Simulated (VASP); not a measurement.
**Na: single point with PBEsol**

The system is Na, in a box.

```
Na
1.0
    10.50000    0.00000    0.00000
     0.00000   11.00000    0.00000
     0.00000    0.00000   11.50000
Na
1
Direct
  0.50000 0.50455 0.50000
```

```yaml
Program: VASP 6.6.1
Task: single point
Functional: PBEsol
Potentials_or_basis: VASP PAW PBE potentials, release 64 (Na_pv)
Cutoff: 400 eV
k_mesh: 1 × 1 × 1
Occupations: gaussian, width 0.005 eV
Spin: collinear spin
Starting_moments: "[0.5] μB"
```

* Gap between the frontier levels: 1.60 eV
* Net moment: 1.00 μB per cell
* Site moments: Na +0.11 μB
* Valence electrons inside the program's atomic spheres: Na 6.05

Levels at points of the mesh, in eV from the valence-band top:
Spin up:
| k point | band 1 | band 2 | band 3 | band 4 | band 5 | band 6 | band 7 | band 8 |
| --- | --- | --- | --- | --- | --- | --- | --- | --- |
| (0.00, 0.00, 0.00) | -25.50 | -25.50 | -25.50 | 0.00 | 2.17 | 2.20 | 2.23 | 2.60 |
Spin down:
```
           k point  band 1  band 2  band 3  band 4  band 5  band 6  band 7
(0.00, 0.00, 0.00)  -25.43  -25.43  -25.43    1.60    3.34    3.93    4.02
```

It took 2.5 min on 1 thread of Intel Xeon 8481C (shared host), peak memory 1.1 GiB.
